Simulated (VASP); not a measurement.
Runs of VASP 6.6.1 on BN. The structure is that of space group F-43m (No. 216), or close to it. The cells are those of the table. 

| level | spin | cell | k mesh | cutoff (eV) | smearing | gap on the mesh (eV) | pressure (GPa) | moment (μB) |
| --- | --- | --- | --- | --- | --- | --- | --- | --- |
| PBE | off | a = 2.561 Å, angles 60.0°, 2 atoms | 10 × 10 × 10 | 600 | gaussian 0.05 eV | 4.45 | (b) | - |
| PBE | off | a = 2.565 Å, angles 60.0°, 2 atoms | 10 × 10 × 10 | 600 | gaussian 0.05 eV | 4.45 | -0.7 | - |
| r2SCAN | collinear, ferromagnetic start | a = 2.552 Å, angles 60.0°, 2 atoms | 12 × 12 × 12 | 660 | methfessel-paxton 0.005 eV | 4.98 | 1.2 | 0.00 |
| r2SCAN | off | a = 2.563 Å, angles 60.0°, 2 atoms | 12 × 12 × 12 | 660 | gaussian 0.05 eV | 4.97 | -3.6 | - |
| r2SCAN | collinear, zero start | a = 2.552 Å, angles 60.0°, 2 atoms | 12 × 12 × 12 | 660 | gaussian 0.05 eV | 4.98 | 1.2 | 0.00 |
| PBE | off | a = 2.563 Å, angles 60.0°, 2 atoms | 10 × 10 × 10 | 600 | gaussian 0.05 eV | 4.45 | (a) | - |

Alike in all rows: task single point; potentials or basis VASP PAW PBE potentials, release 64 (B, N).

Task: Estimate the missing entries.

Result: (a) 0.0; (b) 1.0.

Caveats: the PAW data sets were made with another functional, which shifts forces and pressure a little (at least some runs); the cell stands under tension (at least some runs).

A k mesh can miss the band edges.

Wall-clock times with 2 atoms in the input: PBE single point (3 runs), 8.4 to 10 s each; r2SCAN single point (3 runs), 28 s to 1.7 min each. They ran on one MPI rank of Intel Xeon (Emerald Rapids) or Intel Xeon 8481C. Launch command: `mpirun -np 1 vasp_std > vasp.out`. Each time covers all that its run computed. The hosts were shared with other jobs.
